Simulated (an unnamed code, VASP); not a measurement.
Two plane-wave programs on Gd

The input INCAR:

```
ALGO     = Normal         # electronic algorithm
EDIFF    = 1E-6           # SCF threshold, eV
ENCUT    = 520            # plane-wave cutoff, eV
GGA      = PE             # functional
ISIF     = 2              # what is computed and relaxed
ISMEAR   = 0              # smearing method
ISPIN    = 2              # spin polarisation
LASPH    = True           # aspherical terms in the spheres
LCHARG   = True           # write CHGCAR
LELF     = True           # ELF
LMAXMIX  = 6              # l up to which the mixer works
LORBIT   = 11             # projections on sites
LREAL    = False          # projectors in reciprocal space
LVHAR    = True         
LWAVE    = False          # write WAVECAR
MAGMOM   = 7 7            # initial moments
NBANDS   = 29             # bands
NELM     = 150            # most SCF steps
PREC     = Accurate       # precision mode
SIGMA    = 0.011          # smearing width, eV
```

Contents of KPOINTS:

```
k-points
0
Gamma
  8 8 5
```

File POSCAR:

```
Gd
1.0
    3.6360000000      0.0000000000      0.0000000000
   -1.8180000000      3.1488683682      0.0000000000
    0.0000000000      0.0000000000      5.7826000000
Gd
2
Direct
    0.6666666667      0.3333333333      0.7500000000
    0.3333333333      0.6666666667      0.2500000000
```

File input.yaml:

```yaml
crystal:
  lattice:
    - [3.636, 0.0, 0.0]
    - [-1.818, 3.1488683682, 0.0]
    - [0.0, 0.0, 5.7826]
  atoms:
    - { symbol: Gd, position: [0.6666666667, 0.3333333333, 0.75], spin: 7.0 }
    - { symbol: Gd, position: [0.3333333333, 0.6666666667, 0.25], spin: 7.0 }
hamiltonian:
  xc: pbe
  pseudopotentials: { kind: paw }
magnetization:
  spin_polarized: true
kpoints:
  mp_grid: { grid: [8, 8, 5] }
scf:
  occupations: { method: gaussian, width: 0.011 }
output:
  forces: true
  stress: true
  eigenvalues: true
```

Alike in both runs: task single point; functional PBE; k mesh 8 × 8 × 5; occupations gaussian, width 0.011 eV; collinear spin.

|  | VASP | unnamed code |
| --- | --- | --- |
| version | VASP 6.6.1 | unnamed code |
| potentials or method | VASP PAW PBE potentials, release 64 (Gd) | unnamed-code PAW |
| plane-wave cutoff (eV) | 520 | 420 |
| valence electrons in the cell | 36 | 36 |

```csv
,VASP,unnamed code,unnamed code less VASP
gap on the k mesh at the Fermi level (eV),none,none,-
pressure (GPa),0.5,0.6,+0.06
"traceless stress, the component that is largest in VASP (GPa)",0.24,0.25,+0.009
net moment per atom (μB),7.59,7.59,0.000
size of the moment on the site where the two differ most (μB),6.98,7.33,+0.346
```

Site moments also hang on the region over which each program counts them. A gap of «none» marks a metal or a gap that the smearing closes. With one functional, cell and mesh, what is left measures potentials, basis and numerics.

Spin-orbit coupling is off throughout.

Time and hardware:

|  | VASP | unnamed code |
| --- | --- | --- |
| wall time | not given | 10 s |
| run on | 1 core | 2 threads |
| processor | Intel Xeon 8259CL | Intel Xeon at 2.5 GHz (Skylake/Cascade Lake) |
| launch command | `mpirun -np 1 vasp_std > vasp.out` | `dft run input.yaml --threads 2 --pin off --max-ram 5632MiB --backend cpu --events-out ev --progress --plain --runs-dir out` |

Each time is that of a single run on a shared host, so it is rough. A run may also have computed things that aren't shown. The unnamed code was a development build.
